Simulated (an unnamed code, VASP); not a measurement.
Two plane-wave programs on Ta2NbO3

```xyz
6
Lattice="5.1422 0.0000 0.0000 -2.5711 4.4533 0.0000 0.0000 0.0000 3.2179" Properties=species:S:1:pos:R:3 pbc="T T T"
Ta    0.0000    2.9689    0.0000
Ta    2.5711    1.4844    0.0000
Nb    0.0000    0.0000    0.0000
O     2.5711    0.0000    1.6090
O     1.2856    2.2266    1.6090
O    -1.2856    2.2266    1.6090
```

Change from the starting cell: species swapped into the DyCo3B2 type (P6/mmm, No. 191).

Alike in both runs: functional PBE; k mesh 12 × 12 × 12; occupations gaussian, width 0.1 eV; no spin polarisation.

The unnamed code relaxed the structure, and its values are those at the end. VASP's run is a single point on that final structure, the one shown.

|  | VASP | unnamed code |
| --- | --- | --- |
| version | VASP 6.6.1 | unnamed code |
| potentials or method | VASP PAW PBE potentials, release 64 (Ta_sv_GW, Nb_sv, O) | scalar-relativistic, plane waves, PAW |
| plane-wave cutoff (eV) | 700 | 420 |
| valence electrons in the cell | 57 | 57 |

The unnamed code gave:

| Item | Value |
| --- | --- |
| gap on the k mesh at the Fermi level (eV) | none |
| pressure (GPa) | 0.0 |

Problem. Estimate VASP's values.

Solution. gap on the k mesh at the Fermi level (eV): none; pressure (GPa): -0.2.

A gap of «none» marks a metal or a gap that the smearing closes.

Neither program's run includes spin-orbit coupling.

Time and hardware:

|  | unnamed code | VASP |
| --- | --- | --- |
| wall time | 52 s | not given |
| run on | 1 thread | 1 core |
| processor | Intel Xeon 6975P-C (Granite Rapids) | Intel Xeon Platinum 8259CL (Skylake/Cascade Lake) |
| launch command | `dft run input.yaml --threads 1 --pin off --max-ram 2560MiB --backend cpu --events-out ev --progress --plain --runs-dir out` | `mpirun -np 1 vasp_std > vasp.out` |

Each run was timed once on a shared host, so it is rough. The unnamed code's time covers its whole relaxation, of 5 steps. The unnamed code was a development build.
